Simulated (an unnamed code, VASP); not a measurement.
**Nb2Sn2S: VASP beside the unnamed code**

```
CELL_PARAMETERS angstrom
-2.19584 2.19584 5.85166
2.19584 -2.19584 5.85166
2.19584 2.19584 -5.85166
ATOMIC_POSITIONS crystal
Nb 0.37500 0.37500 0.00000
Nb 0.62500 0.62500 0.00000
Sn 0.75000 0.25000 0.50000
Sn 0.25000 0.75000 0.50000
S 0.00000 0.00000 0.00000
```

Change from the starting cell: species swapped into the YMn2Si2 type (I4/mmm, No. 139).

Alike in both runs: task single point; functional PBE; k mesh 6 × 6 × 6; occupations gaussian, width 0.1 eV; no spin polarisation.

|  | VASP | unnamed code |
| --- | --- | --- |
| version | VASP 6.6.1 | unnamed code |
| potentials or method | VASP PAW PBE potentials, release 64 (Nb_sv, Sn_d, S) | scalar-relativistic, plane waves, PAW |
| plane-wave cutoff (eV) | 520 | 420 |
| valence electrons in the cell | 60 | 60 |

```tsv
	VASP	unnamed code	unnamed code less VASP
gap on the k mesh at the Fermi level (eV)	none	none	-
pressure (GPa)	11.3	11.4	+0.09
traceless stress, the component that is largest in VASP (GPa)	1.85	1.86	+0.005
rms of the force components (eV/Å)	1.957	1.959	+0.0021
```

Atom by atom the forces differ by 0.002 eV/Å (rms over components). A gap of «none» marks a metal or a gap that the smearing closes. The functional is the same, so the differences come from potentials, cutoffs and numerics.

How long it took:

- unnamed code: 5.3 s of wall time on 1 thread of an Arm Neoverse V2, started by `dft run input.yaml --threads 1 --pin off --max-ram 2560MiB --backend cpu --events-out ev --progress --plain --runs-dir out`.

Each run was timed once on a shared host, so it is rough. A run may also have computed things that aren't shown. The unnamed code was a development build. These times show the scale of the cost.
